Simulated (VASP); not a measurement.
**Mg: single point with PBE**

The system is Mg.

```
Mg
1.0
     3.11955    0.00000    0.00000
    -1.55977    2.70161    0.00000
     0.00000    0.00000   15.15685
Mg
4
Cartesian
  0.0000 1.8011 13.8246
  1.5598 0.9005 11.1293
  0.0000 1.8011 4.0275
  1.5598 0.9005 1.3322
```

This cell differs from its parent crystal: atoms taken out, then relaxed in part.

```yaml
Program: VASP 6.6.1
Task: single point
Functional: PBE
Potentials_or_basis: VASP PAW PBE potentials, release 64 (Mg)
Cutoff: 520 eV
k_mesh: 12 × 12 × 4
Occupations: gaussian, width 0.1 eV
Spin: no spin polarisation
Dipole_correction: no
Further_INCAR_settings: ALGO = Normal; EDIFF = 1e-06; NBANDS = 12
```

* Pressure: -0.1 GPa
* Largest force: 0.005 eV/Å
* Band gap on the k mesh: zero (bands 4 and 5 overlap by 1.79 eV)

Forces in eV/Å, atoms in the order of the input:
```
Mg   0.000  0.000  0.000
Mg   0.000  0.000  0.005
Mg   0.000  0.000 -0.005
Mg   0.000  0.000  0.000
```

Levels at points of the mesh, in eV from the Fermi level:
| k point | band 1 | band 2 | band 3 | band 4 | band 5 | band 6 | band 7 | band 8 |
| --- | --- | --- | --- | --- | --- | --- | --- | --- |
| (0.00, 0.00, 0.00) | -6.73 | -5.97 | -4.78 | -3.07 | -1.33 | 1.04 | 2.30 | 5.65 |
| (0.50, 0.00, 0.00) | -1.78 | -1.68 | -1.11 | -0.98 | 0.21 | 0.41 | 1.76 | 2.13 |
| (0.00, 0.00, 0.50) | -6.73 | -5.98 | -4.77 | -3.11 | -1.23 | 0.68 | 3.32 | 3.77 |
| (0.50, 0.00, 0.50) | -1.78 | -1.68 | -1.11 | -0.98 | 0.21 | 0.42 | 1.73 | 2.09 |

Run time: 2.7 min on 1 thread of Oxide Virtual Turin-like Processor, with other jobs on the host, peak memory 0.25 GiB.

Caveat: the cell differs from its parent crystal (atoms taken out, then relaxed in part).
